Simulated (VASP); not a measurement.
Runs of VASP 6.6.1 on AlBP2. Symmetry: P-4m2, No. 115, tetragonal system. Conventional cell: a = 3.492 Å, b = 3.492 Å, c = 5.214 Å, α = 90.00°, β = 90.00°, γ = 90.00°. B (site symmetry -4m2) has 4 P at 2.06 Å within 2.7 Å. P (site symmetry 2mm) has 2 B at 2.06 Å and 2 Al at 2.31 Å within 2.7 Å. Al (site symmetry -4m2) has 4 P at 2.31 Å within 3.1 Å. 

```csv
level,k mesh,cutoff (eV),grid for exact exchange (PRECFOCK),share of exact exchange,gap on the mesh (eV),pressure (GPa),largest force (eV/Å)
PBE-based global hybrid with 35 % exact exchange,4 × 4 × 2,420,Normal,0.35,2.91,-1.8,0.10
PBEsol,"6 × 6 × 4, shifted",500,-,-,0.86,-1.1,0.23
PBEsol+D3(BJ),6 × 6 × 4,500,-,-,0.66,(b),0.22
r2SCAN,6 × 6 × 4,550,-,-,1.05,(a),0.02
```

Alike in all rows: task single point; potentials or basis VASP PAW PBE potentials, release 64 (B, P, Al); no spin polarisation; cell as given; smearing gaussian 0.01 eV.

Problem. Fill in the values left out.

Solution. (a) -0.4; (b) -3.6.

Caveats: some runs use coarse meshes; the PAW data sets were made with another functional, which shifts forces and pressure a little; a shifted mesh leaves out Γ, where band edges can lie (at least some runs); the cell stands under tension (at least some runs); semilocal functionals underestimate gaps, and a narrow one can read as zero (at least some runs).

A k mesh can miss the band edges.

Time and hardware: 4 timed runs behind this (inputs of 4 atoms) needed 21 s to 5 min of wall time each, on one MPI rank of Intel Xeon 8481C. Among them: PBEsol+D3(BJ) single point, 21 s; PBEsol single point, 43 s; r2SCAN single point, 1.9 min. Launch command: `mpirun -np 1 vasp_std > vasp.out`. This isn't a like-for-like benchmark. The hosts were shared, so the times are rough.
